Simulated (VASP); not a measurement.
# Ba (Fm-3m) in VASP: relaxation of cell and atoms with r2SCAN+D3(BJ)

Aim: the relaxation of cell and atoms of Ba with r2SCAN+D3(BJ).

Program: VASP 6.6.1. These are calculated values, not measurements. Logs are shortened: lines on timing, memory, paths and dates and some standing lists are left out, and cuts for length are marked.

**1. The cell of the first run**

Symmetry: Fm-3m, No. 225, cubic system. The conventional cell has a = 6.320 Å, b = 6.320 Å, c = 6.320 Å, α = 90.00°, β = 90.00°, γ = 90.00°. Ba (site symmetry m-3m) has 12 Ba at 4.47 Å within 5.9 Å.

This isn't the form of Ba at room conditions, which is bcc.

**2. Relaxation of cell and atoms, r2SCAN+D3(BJ)**

POSCAR

```
Ba
1.0
    0.0000000000      3.1600000000      3.1600000000
    3.1600000000      0.0000000000      3.1600000000
    3.1600000000      3.1600000000      0.0000000000
Ba
1
Direct
    0.0000000000      0.0000000000      0.0000000000
```

INCAR.step1

```
PREC = Accurate
ENCUT = 550
ISMEAR = -1
SIGMA = 0.05
LREAL = False
LASPH = True
NELM = 120
GGA = PE
ALGO = Normal
EDIFF = 1E-5
LWAVE = True
LCHARG = False
GGA_COMPAT = False
IBRION = 2
ISIF = 3
EDIFFG = -0.005
NELMIN = 4
NSW = 100
```

INCAR.step2

```
PREC = Accurate
ENCUT = 550
EDIFF = 1E-7
ISMEAR = -1
SIGMA = 0.05
LREAL = False
LASPH = True
NELM = 120
ALGO = Normal
ISIF = 3
LWAVE = False
LCHARG = False
METAGGA = R2SCAN
LMIXTAU = True
IVDW = 12
VDW_S6 = 1.0
VDW_S8 = 0.78981345
VDW_A1 = 0.49484001
VDW_A2 = 5.73083694
IBRION = 2
NSW = 80
EDIFFG = -0.01
ISTART = 1
GGA_COMPAT = False
NELMIN = 4
```

KPOINTS

```
Automatic mesh
0
Gamma
  7 7 7
```

Potentials or basis: VASP PAW PBE potentials, release 64 (Ba_sv).

Command:

```
cat potpaw_PBE.64/Ba_sv/POTCAR > POTCAR
cp INCAR.step1 INCAR
mpirun -np 1 vasp_std > vasp.out
cp INCAR.step2 INCAR
mpirun -np 1 vasp_std > vasp.out
```

OUTCAR:

```text
PREC = Accurate
   ENCUT = 550
   EDIFF = 1E-7
   ISMEAR = -1
   LREAL = False
   LASPH = True
   NELM = 120
   ISIF = 3
   METAGGA = R2SCAN
   IVDW = 12
   IBRION = 2
   NSW = 80
   EDIFFG = -0.01
   ISTART = 1
   NELMIN = 4
 IVDW          = 12

 ion  position               nearest neighbor table
   1  0.000  0.000  0.000-

  LATTYP: Found a face centered cubic cell.
 ALAT       =     6.3200000000

  Lattice vectors:

 A1 = (   0.0000000000,   3.1600000000,   3.1600000000)
 A2 = (   3.1600000000,   0.0000000000,   3.1600000000)
 A3 = (   3.1600000000,   3.1600000000,   0.0000000000)

Analysis of symmetry for initial positions (statically):
=====================================================================
 Subroutine PRICEL returns:
 Original cell was already a primitive cell.

 Routine SETGRP: Setting up the symmetry group for a
 face centered cubic supercell.

 Subroutine GETGRP returns: Found 48 space group operations
 (whereof 48 operations were pure point group operations)
 out of a pool of 48 trial point group operations.

The static configuration has the point symmetry O_h .

Analysis of symmetry for dynamics (positions and initial velocities):
=====================================================================
 Subroutine PRICEL returns:
 Original cell was already a primitive cell.

 Routine SETGRP: Setting up the symmetry group for a
 face centered cubic supercell.

 Subroutine GETGRP returns: Found 48 space group operations
 (whereof 48 operations were pure point group operations)
 out of a pool of 48 trial point group operations.

The dynamic configuration has the point symmetry O_h .

 Subroutine INISYM returns: Found 48 space group operations
 (whereof 48 operations are pure point group operations),
 and found     1 'primitive' translations

----------------------------------------------------------------------------------------

                                     Primitive cell

  volume of cell :      63.1090

  direct lattice vectors                    reciprocal lattice vectors
     0.000000000  3.160000000  3.160000000    -0.158227848  0.158227848  0.158227848
     3.160000000  0.000000000  3.160000000     0.158227848 -0.158227848  0.158227848
     3.160000000  3.160000000  0.000000000     0.158227848  0.158227848 -0.158227848

  length of vectors
     4.468914857  4.468914857  4.468914857     0.274058672  0.274058672  0.274058672

  position of ions in fractional coordinates (direct lattice)
[... 38 lines left out ...]
  0.142857  0.142857  0.000000      6.000000
  0.285714  0.142857  0.000000     24.000000
[... 12 lines left out ...]
 -0.428571  0.428571  0.142857     24.000000
 -0.285714  0.428571  0.142857     24.000000
   k-points           NKPTS =     20   k-points in BZ     NKDIM =     20   number of bands    NBANDS=      9
   number of dos      NEDOS =    301   number of ions     NIONS =      1
   total plane-waves  NPLWV =  46656
   dimension x,y,z NGX =    36 NGY =   36 NGZ =   36
   dimension x,y,z NGXF=    72 NGYF=   72 NGZF=   72
   ions per type =               1
   NGX,Y,Z   is equivalent  to a cutoff of  13.39, 13.39, 13.39 a.u.
   NGXF,Y,Z  is equivalent  to a cutoff of  26.78, 26.78, 26.78 a.u.
 SYSTEM =  unknown system
   PREC   = accura    normal or accurate (medium, high low for compatibility)
   ISTART =      1    job   : 0-new  1-cont  2-samecut
   ICHARG =      0    charge: 1-file 2-atom 10-const
   ISPIN  =      1    spin polarized calculation?
   LNONCOLLINEAR =      F non collinear calculations
   LSORBIT =      F    spin-orbit coupling
   LASPH  =      T    aspherical Exc in radial PAW
   ENCUT  =  550.0 eV  40.42 Ry    6.36 a.u.   8.55  8.55  8.55*2*pi/ulx,y,z
   NELM   =    120;   NELMIN=  4; NELMDL=  0     # of ELM steps
   EDIFF  = 0.1E-06   stopping-criterion for ELM
   LREAL  =      F    real-space projection
   EDIFFG = -.1E-01   stopping-criterion for IOM
   NSW    =     80    number of steps for IOM
   IBRION =      2    ionic relax: 0-MD 1-quasi-New 2-CG
   NFREE  =      1    steps in history (QN), initial steepest desc. (CG)
   ISIF   =      3    stress and relaxation
   ISYM   =      2    0-nonsym 1-usesym 2-fastsym
   POTIM  = 0.5000    time-step for ionic-motion
   TEBEG  =    0.0;   TEEND  =   0.0 temperature during run
   PSTRESS=    0.0 pullay stress
   NELECT =      10.0000    total number of electrons
   NUPDOWN=      -1.0000    fix difference up-down
   EMIN   =  10.00;   EMAX   =-10.00  energy-range for DOS
   EFERMI =   0.00;   METHOD = LEGACY
   ISMEAR =    -1;   SIGMA  =   0.05  broadening in eV -4-tet -1-fermi 0-gaus
   EFERMI_NEDOS =   21; number of points for ismear=-14 and -15
   IALGO  =     38    algorithm
   IMIX   =      4    mixing-type and parameters
     AMIX     =   0.40;   BMIX     =  1.00
     AMIX_MAG =   1.60;   BMIX_MAG =  1.00
  volume/ion in A,a.u.               =      63.11       425.88
  Fermi-wavevector in a.u.,A,eV,Ry     =   0.885886  1.674081 10.677766  0.784794
  Thomas-Fermi vector in A             =   2.006979
   LORBIT       =      0    0 simple, 1 ext, 2 COOP (PROOUT), +10 PAW based schemes
   METAGGA = R2SCAN    functional components
   LHFCALC =     F    Hartree Fock is set to
   AEXX    =    0.0000 exact exchange contribution
   IVDW    =    12    specifies the selected vdW correction
   LEPSILON=     F    determine dielectric tensor
   LRPA    =     F    only Hartree local field effects (RPA)
 conjugate gradient relaxation of ions
 non-spin polarized calculation
  energy-cutoff  :      550.00
  volume of cell :       63.11
 maximum number of plane-waves:      1868
 NGX is ok and might be reduce to    36

--------------------------------------- Ionic step        1  -------------------------------------------

 number of electron      10.0000000 magnetization

 Free energy of the ion-electron system (eV)
  ---------------------------------------------------
  ext. energy  EPLUGINS =         0.00000000
  ---------------------------------------------------
  free energy    TOTEN  =       -26.39843299 eV

  energy without entropy =      -26.38806731  energy(sigma->0) =      -26.39325015

------------------------ aborting loop because EDIFF is reached ----------------------------------------

 Edisp (eV)   -0.09494

 E8    (eV) :    -0.0461
[... 69 lines left out ...]
--------------------------------------- Ionic step        3  -------------------------------------------

 number of electron      10.0000000 magnetization

 Free energy of the ion-electron system (eV)
  ---------------------------------------------------
  ext. energy  EPLUGINS =         0.00000000
  ---------------------------------------------------
  free energy    TOTEN  =       -26.40675034 eV

  energy without entropy =      -26.39714368  energy(sigma->0) =      -26.40194701

 E-fermi :   1.6076     XC(G=0):  -7.6694

 val. band max:        1.5385961851   @ k =  -0.2857   0.4286   0.1429
 cond. band min:       1.6115576477   @ k =   0.4286   0.4286   0.0000
 fundamental gap:      0.0729614627
 Fermi energy:         1.6075755826

 k-point     1 :       0.0000    0.0000    0.0000
  band No.  band energies     occupation
      1     -28.4313      2.00000
      2     -12.9878      2.00000
      3     -12.9878      2.00000
      4     -12.9878      2.00000
      5      -1.2996      2.00000
      6       3.5912      0.00000
      7       3.5912      0.00000
      8       3.5912      0.00000
      9       5.1277      0.00000
[... 258 lines left out ...]
  FREE ENERGIE OF THE ION-ELECTRON SYSTEM (eV)
  ---------------------------------------------------
  free  energy   TOTEN  =       -26.4971553973 eV

  energy  without entropy=      -26.4875487345  energy(sigma->0) =      -26.49235207

 reached required accuracy - stopping structural energy minimisation
```

Wall time 5.8 min (1 thread of Intel Xeon 8259CL, shared host); peak memory 0.23 GiB.

Results:

```
Free energy                           : -26.4972 eV
Relaxed volume                        : 66.14 Å³/atom
Relaxed cell                          : a = 4.539 Å, b = 4.539 Å, c = 4.539 Å, α = 60.00°, β = 60.00°, γ = 60.00°
Space group after relaxing (to 0.1 Å) : Fm-3m (No. 225)
Energy gained by relaxing             : 3.8 meV/atom
Ionic steps                           : 3
Pressure after relaxing               : 0.0 GPa
Dispersion energy per atom            : -0.090 eV
```

Step by step:
```tsv
step	energy change (eV)	largest force (eV/Å)	pressure (GPa)	volume (Å³)
1	0.0000	0.0000	0.42	63.11
2	-0.0029	0.0000	0.20	64.62
3	-0.0038	0.0000	-0.01	66.14
```

Final structure:
```cif
data_structure
_symmetry_space_group_name_H-M 'P 1'
_symmetry_Int_Tables_number 1
_cell_length_a 4.5393
_cell_length_b 4.5393
_cell_length_c 4.5393
_cell_angle_alpha 60.000
_cell_angle_beta 60.000
_cell_angle_gamma 60.000
_cell_volume 66.14
loop_
_atom_site_label
_atom_site_type_symbol
_atom_site_fract_x
_atom_site_fract_y
_atom_site_fract_z
_atom_site_occupancy
Ba1 Ba 0.00000 0.00000 0.00000 1
```

Caveat: the PAW data sets were made with another functional, which shifts forces and pressure a little; spin-orbit coupling is left out, which moves the levels of the heavy elements.
